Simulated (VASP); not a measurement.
# Cu in VASP: single point with PBEsol+D4

Aim: the single point of Cu with PBEsol+D4.

Program: VASP 6.6.1. These are calculated values, not measurements. Logs are shortened: lines on timing, memory, paths and dates and some standing lists are left out, and cuts for length are marked.

## (1) The cell of the first run

The cell holds a slab with vacuum, 3 atoms: a = 2.499 Å, b = 2.499 Å, c = 20.980 Å, α = 90.00°, β = 90.00°, γ = 120.00°.

## (2) Single point, PBEsol+D4

INCAR reads:

```
SYSTEM = Cu
PREC = Accurate
ENCUT = 520
EDIFF = 1E-6
ISMEAR = 1
SIGMA = 0.1
LREAL = .False.
LASPH = .True.
NELM = 120
ALGO = Normal
ISIF = 2
LWAVE = .False.
LCHARG = .False.
LDIPOL = .True.
IDIPOL = 3
DIPOL = 0.5 0.5 0.430
GGA = PS
IVDW = 13
NBANDS = 24
GGA_COMPAT = .False.
NELMDL = -8
```

KPOINTS reads:

```
regular mesh
0
Gamma
  15 15 1
  0 0 0
```

POSCAR reads:

```
Cu
1.0
    2.4987496745      0.0000000000      0.0000000000
   -1.2493748372      2.1639806958      0.0000000000
    0.0000000000      0.0000000000     20.9804600188
Cu
3
Direct
    0.0000000000      0.0000000000      0.3336437806
    0.6666666667      0.3333333333      0.4305088222
    0.3333333333      0.6666666667      0.5269282475
```

Potentials or basis: VASP PAW PBE potentials, release 64 (Cu).

Command:

```bash
$ cat potpaw_PBE.64/Cu/POTCAR > POTCAR
$ mpirun -np 1 vasp_std > vasp.out
```

OUTCAR:

```text
SYSTEM = Cu
   PREC = Accurate
   ENCUT = 520
   EDIFF = 1E-6
   ISMEAR = 1
   LREAL = .False.
   LASPH = .True.
   NELM = 120
   ISIF = 2
   GGA = PS
   IVDW = 13
   NELMDL = -8

 ion  position               nearest neighbor table
   1  0.000  0.000  0.334-   2 2.49   2 2.49   2 2.49
   2  0.667  0.333  0.431-   3 2.48   3 2.48   3 2.48   1 2.49   1 2.49   1 2.49
   3  0.333  0.667  0.527-   2 2.48   2 2.48   2 2.48

  LATTYP: Found a hexagonal cell.
 ALAT       =     2.4987496745
 C/A-ratio  =     8.3963832924

  Lattice vectors:

 A1 = (   2.4987496745,   0.0000000000,   0.0000000000)
 A2 = (  -1.2493748372,   2.1639806958,   0.0000000000)
 A3 = (   0.0000000000,   0.0000000000,  20.9804600188)

Analysis of symmetry for initial positions (statically):
=====================================================================
 Subroutine PRICEL returns:
 Original cell was already a primitive cell.

 Routine SETGRP: Setting up the symmetry group for a
 hexagonal supercell.

 Subroutine GETGRP returns: Found  6 space group operations
 (whereof  6 operations were pure point group operations)
 out of a pool of 24 trial point group operations.

The static configuration has the point symmetry C_3v.

Analysis of symmetry for dynamics (positions and initial velocities):
=====================================================================
 Subroutine PRICEL returns:
 Original cell was already a primitive cell.

 Routine SETGRP: Setting up the symmetry group for a
 hexagonal supercell.

 Subroutine GETGRP returns: Found  6 space group operations
 (whereof  6 operations were pure point group operations)
 out of a pool of 24 trial point group operations.

The dynamic configuration has the point symmetry C_3v.

 Subroutine INISYM returns: Found  6 space group operations
 (whereof  6 operations are pure point group operations),
 and found     1 'primitive' translations

----------------------------------------------------------------------------------------

                                     Primitive cell

  volume of cell :     113.4465

  direct lattice vectors                    reciprocal lattice vectors
     2.498749674  0.000000000  0.000000000     0.400200152  0.231055666  0.000000000
    -1.249374837  2.163980696  0.000000000     0.000000000  0.462111331  0.000000000
     0.000000000  0.000000000 20.980460019     0.000000000  0.000000000  0.047663397

  length of vectors
     2.498749674  2.498749674 20.980460019     0.462111331  0.462111331  0.047663397

  position of ions in fractional coordinates (direct lattice)
     0.000000000  0.000000000  0.333643781
     0.666666667  0.333333333  0.430508822
     0.333333333  0.666666667  0.526928248

  ion indices of the primitive-cell ions
   primitive index   ion index
                 1           1
                 2           2
                 3           3

----------------------------------------------------------------------------------------

 KPOINTS: regular mesh

Automatic generation of k-mesh.
 Grid dimensions read from file:
 generate k-points for:   15   15    1

 Generating k-lattice:

  Cartesian coordinates                     Fractional coordinates (reciprocal lattice)
     0.026680010  0.015403711  0.000000000     0.066666667  0.000000000  0.000000000
     0.000000000  0.030807422  0.000000000     0.000000000  0.066666667  0.000000000
     0.000000000  0.000000000  0.047663397     0.000000000  0.000000000  1.000000000

  Length of vectors
     0.030807422  0.030807422  0.047663397

  Shift w.r.t. Gamma in fractional coordinates (k-lattice)
     0.000000000  0.000000000  0.000000000

 Subroutine IBZKPT returns following result:
 ===========================================

 Found     27 irreducible k-points:

 Following reciprocal coordinates:
            Coordinates               Weight
  0.000000  0.000000  0.000000      1.000000
  0.066667  0.000000  0.000000      6.000000
  0.133333  0.000000  0.000000      6.000000
  0.200000 -0.000000  0.000000      6.000000
  0.266667  0.000000  0.000000      6.000000
  0.333333  0.000000  0.000000      6.000000
[... 16 lines left out ...]
  0.333333  0.200000  0.000000     12.000000
  0.400000  0.200000  0.000000      6.000000
 [... further k-points ...]
   k-points           NKPTS =     27   k-points in BZ     NKDIM =     27   number of bands    NBANDS=     24
   number of dos      NEDOS =    301   number of ions     NIONS =      3
   total plane-waves  NPLWV =  64000
   dimension x,y,z NGX =    20 NGY =   20 NGZ =  160
   dimension x,y,z NGXF=    40 NGYF=   40 NGZF=  320
   ions per type =               3
   NGX,Y,Z   is equivalent  to a cutoff of  13.31, 13.31, 12.68 a.u.
   NGXF,Y,Z  is equivalent  to a cutoff of  26.61, 26.61, 25.36 a.u.
 SYSTEM =  Cu
   PREC   = accura    normal or accurate (medium, high low for compatibility)
   ISTART =      0    job   : 0-new  1-cont  2-samecut
   ICHARG =      2    charge: 1-file 2-atom 10-const
   ISPIN  =      1    spin polarized calculation?
   LNONCOLLINEAR =      F non collinear calculations
   LSORBIT =      F    spin-orbit coupling
   LASPH  =      T    aspherical Exc in radial PAW
   ENCUT  =  520.0 eV  38.22 Ry    6.18 a.u.   4.65  4.65 39.01*2*pi/ulx,y,z
   NELM   =    120;   NELMIN=  2; NELMDL= -8     # of ELM steps
   EDIFF  = 0.1E-05   stopping-criterion for ELM
   LREAL  =      F    real-space projection
   EDIFFG = 0.1E-04   stopping-criterion for IOM
   NSW    =      0    number of steps for IOM
   IBRION =     -1    ionic relax: 0-MD 1-quasi-New 2-CG
   NFREE  =      0    steps in history (QN), initial steepest desc. (CG)
   ISIF   =      2    stress and relaxation
   ISYM   =      2    0-nonsym 1-usesym 2-fastsym
   POTIM  = 0.5000    time-step for ionic-motion
   TEBEG  =    0.0;   TEEND  =   0.0 temperature during run
   PSTRESS=    0.0 pullay stress
   NELECT =      33.0000    total number of electrons
   NUPDOWN=      -1.0000    fix difference up-down
   EMIN   =  10.00;   EMAX   =-10.00  energy-range for DOS
   EFERMI =   0.00;   METHOD = LEGACY
   ISMEAR =     1;   SIGMA  =   0.10  broadening in eV -4-tet -1-fermi 0-gaus
   EFERMI_NEDOS =   21; number of points for ismear=-14 and -15
   IALGO  =     38    algorithm
   IMIX   =      4    mixing-type and parameters
     AMIX     =   0.40;   BMIX     =  1.00
     AMIX_MAG =   1.60;   BMIX_MAG =  1.00
  volume/ion in A,a.u.               =      37.82       255.19
  Fermi-wavevector in a.u.,A,eV,Ry     =   1.084715  2.049815 16.008714  1.176607
  Thomas-Fermi vector in A             =   2.220812
   LORBIT       =      0    0 simple, 1 ext, 2 COOP (PROOUT), +10 PAW based schemes
   GGA     = PS    functional components
   LHFCALC =     F    Hartree Fock is set to
   AEXX    =    0.0000 exact exchange contribution
   IVDW    =    13    specifies the selected vdW correction
   LEPSILON=     F    determine dielectric tensor
   LRPA    =     F    only Hartree local field effects (RPA)
 non-spin polarized calculation
 Methfessel and Paxton  Order N= 1 SIGMA  =   0.10
  energy-cutoff  :      520.00
  volume of cell :      113.45
 maximum number of plane-waves:      3079
 NGX is ok and might be reduce to    20

 dipolmoment           0.000000      0.000000      0.000366 electrons x Angstroem

 number of electron      32.9999999 magnetization

 dipolmoment           0.000000      0.000000     -0.000114 electrons x Angstroem

 Free energy of the ion-electron system (eV)
  ---------------------------------------------------
  ext. energy  EPLUGINS =         0.00000000
  ---------------------------------------------------
  free energy    TOTEN  =       -11.86259369 eV

  energy without entropy =      -11.86220269  energy(sigma->0) =      -11.86246336

 E-fermi :  -0.8890     XC(G=0):  -4.7620

 val. band max:       -1.2202547975   @ k =   0.2000  -0.0000   0.0000
 cond. band min:      -0.8733159674   @ k =   0.1333   0.1333   0.0000
 fundamental gap:      0.3469388300
 Fermi energy:        -0.8889564133

 k-point     1 :       0.0000    0.0000    0.0000
  band No.  band energies     occupation
      1     -10.1817      2.00000
      2      -8.0853      2.00000
      3      -6.5726      2.00000
      4      -4.2276      2.00000
      5      -4.1936      2.00000
      6      -4.1936      2.00000
[... 16 lines left out ...]
     23       5.8296      0.00000
     24       6.1182      0.00000

 k-point     2 :       0.0667    0.0000    0.0000
  band No.  band energies     occupation
      1     -10.0335      2.00000
      2      -7.9464      2.00000
      3      -6.4601      2.00000
      4      -4.3011      2.00000
      5      -4.2292      2.00000
      6      -4.1747      2.00000
[... 16 lines left out ...]
     23       5.9726      0.00000
     24       6.2407      0.00000

 k-point     3 :       0.1333    0.0000    0.0000
  band No.  band energies     occupation
      1      -9.5972      2.00000
      2      -7.5467      2.00000
      3      -6.1474      2.00000
      4      -4.4916      2.00000
      5      -4.3344      2.00000
      6      -4.2319      2.00000
[... 16 lines left out ...]
     23       6.4014      0.00000
     24       6.6123      0.00000
[... 514 lines left out ...]
 k-point    23 :       0.3333    0.2000    0.0000
  band No.  band energies     occupation
      1      -5.7206      2.00000
      2      -5.5570      2.00000
      3      -5.2456      2.00000
      4      -4.9893      2.00000
      5      -4.6656      2.00000
      6      -4.5164      2.00000
[... 16 lines left out ...]
     23       8.8384      0.00000
     24       9.6676      0.00000

 k-point    24 :       0.4000    0.2000    0.0000
  band No.  band energies     occupation
      1      -5.6410      2.00000
      2      -5.5260      2.00000
      3      -5.2509      2.00000
      4      -5.0248      2.00000
      5      -4.6851      2.00000
      6      -4.4794      2.00000
[... 16 lines left out ...]
     23       9.1080      0.00000
     24       9.5022      0.00000

 [... further k-points ...]

------------------------ aborting loop because EDIFF is reached ----------------------------------------

 vacuum level on the upper side and lower side of the slab       (xc-potential included)        -0.177        -0.177

  DFT-D4 for vdW energy calculation

  Edisp (eV):   -0.65535

  FORCE on cell =-STRESS in cart. coord.  units (eV):
  Direction    XX          YY          ZZ          XY          YZ          ZX
  --------------------------------------------------------------------------------------
  -------------------------------------------------------------------------------------
  Total      -1.13490    -1.13490     0.19098    -0.00000     0.00000     0.00000
  in kB     -16.02795   -16.02795     2.69721    -0.00000     0.00000     0.00000
  external pressure =       -9.79 kB  Pullay stress =        0.00 kB

 VOLUME and BASIS-vectors are now :
 -----------------------------------------------------------------------------
  energy-cutoff  :      520.00
  volume of cell :      113.45
      direct lattice vectors                 reciprocal lattice vectors
     2.498749674  0.000000000  0.000000000     0.400200152  0.231055666  0.000000000
    -1.249374837  2.163980696  0.000000000     0.000000000  0.462111331  0.000000000
     0.000000000  0.000000000 20.980460019     0.000000000  0.000000000  0.047663397

 POSITION                                       TOTAL-FORCE (eV/Angst)
 -----------------------------------------------------------------------------------
      0.00000      0.00000      7.00000        -0.000000     -0.000000     -0.029846
      1.24937      0.72133      9.03227        -0.000000      0.000000     -0.042800
     -0.00000      1.44265     11.05520         0.000000     -0.000000      0.072646
 -----------------------------------------------------------------------------------
    total drift:                                0.000000     -0.000000      0.003716

  FREE ENERGIE OF THE ION-ELECTRON SYSTEM (eV)
  ---------------------------------------------------
  free  energy   TOTEN  =       -12.5179428555 eV

  energy  without entropy=      -12.5175518582  energy(sigma->0) =      -12.51781252

 vacuum level on the upper side and lower side of the slab         3.804         3.803
```

Wall time 1.7 min (1 thread of Intel Xeon 8481C, shared host); peak memory 0.26 GiB.

Results:

```yaml
Free_energy: -12.5179 eV
Largest_force: 0.073 eV/Å
Band_gap_on_the_k_mesh: zero (an odd number of electrons rules out a gap without spin polarisation)
Dispersion_energy_per_atom: -0.218 eV
```

Forces in eV/Å, atoms in the order of the input:
```
Cu   0.000  0.000 -0.030
Cu   0.000  0.000 -0.043
Cu   0.000  0.000  0.073
```

Caveat: the PAW data sets were made with another functional, which shifts forces and pressure a little.

The gap in the log of VASP goes by the Fermi energy; the results here count the filled bands.